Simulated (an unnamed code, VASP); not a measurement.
LiF in VASP and in the unnamed code

The input INCAR:

```
SYSTEM = LiF
PREC     = Accurate       ! precision mode
ENCUT    = 600            ! plane-wave cutoff, eV
EDIFF    = 1E-6           ! SCF threshold, eV
ISMEAR   = -1             ! smearing method
SIGMA    = 0.05           ! smearing width, eV
LREAL    = .FALSE.        ! projectors in reciprocal space
LASPH    = .TRUE.         ! aspherical terms in the spheres
NELM     = 100            ! most SCF steps
ALGO     = Normal         ! electronic algorithm
ISIF     = 3              ! what is computed and relaxed
LWAVE    = .FALSE.        ! write WAVECAR
LCHARG   = .FALSE.        ! write CHGCAR
GGA      = RP             ! functional
IVDW     = 12             ! dispersion correction
IBRION   = 2              ! ionic algorithm
NSW      = 80             ! ionic steps
EDIFFG   = -0.005         ! ionic threshold
```

KPOINTS

```
Automatic mesh
0
G
  10 10 10
  0 0 0
```

The input POSCAR:

```
LiF
1.0
    2.5595330000      0.0000000000      0.0000000000
    0.0000000000      2.5595330000      0.0000000000
    0.0000000000      0.0000000000      2.5595330000
F Li
1 1
Direct
    0.5000000000      0.5000000000      0.5000000000
    0.0000000000      0.0000000000      0.0000000000
```

The input input.yaml:

```yaml
crystal:
  lattice:
    - [2.559533, 0.0, 0.0]
    - [0.0, 2.559533, 0.0]
    - [0.0, 0.0, 2.559533]
  atoms:
    - { symbol: F, position: [0.5, 0.5, 0.5] }
    - { symbol: Li, position: [0.0, 0.0, 0.0] }
kpoints:
  mp_grid: { grid: [10, 10, 10] }
scf:
  occupations: { method: fermi_dirac, width: 0.05 }
hamiltonian:
  xc: rpbe
  dispersion: d3bj
  pseudopotentials: { kind: all_electron, lapw: { basis_error: 0.001 } }
output:
  forces: true
  stress: true
relax:
  f_tol: 0.005
  max_steps: 60
  cell: {}
```

Alike in both runs: task relaxation of cell and atoms; functional RPBE; dispersion D3(BJ); k mesh 10 × 10 × 10; occupations fermi-dirac, width 0.05 eV; no spin polarisation.

```csv
,VASP,unnamed code
version,VASP 6.6.1,unnamed code
potentials or method,"VASP PAW PBE potentials, release 64 (F, Li_sv), cutoff 600 eV","all-electron LAPW, scalar-relativistic"
```

The unnamed code gave:

| Item | Value |
| --- | --- |
| relaxed volume (Å³/atom) | 7.21 |
| relaxed cell length with the largest relative difference (Å) | 2.434 |

Which values does VASP return?

Relaxed volume (Å³/atom): 7.10; relaxed cell length with the largest relative difference (Å): 2.422.

VASP's potentials were made for PBE, not for RPBE. The unnamed code ran all-electron here, and VASP with PAW potentials.

Noted on VASP's run: the cutoff is short for stress, so the pressure is rough; the volume moved by over 15 %.

Cost of the runs:

|  | VASP | unnamed code |
| --- | --- | --- |
| wall time | not given | 12 s |
| run on | 1 core | 1 thread |
| processor | Intel Xeon Platinum 8259CL (Skylake/Cascade Lake) | Arm Neoverse V2 |
| launch command | `mpirun -np 1 vasp_std > vasp.out` | `dft run input.yaml --threads 1 --pin off --max-ram 3072MiB --backend cpu --events-out ev --progress --plain --runs-dir out` |

Each run was timed once on a host shared with other jobs, which can slow it. The unnamed code's time covers its whole relaxation, of 5 steps. The unnamed code was a development build.
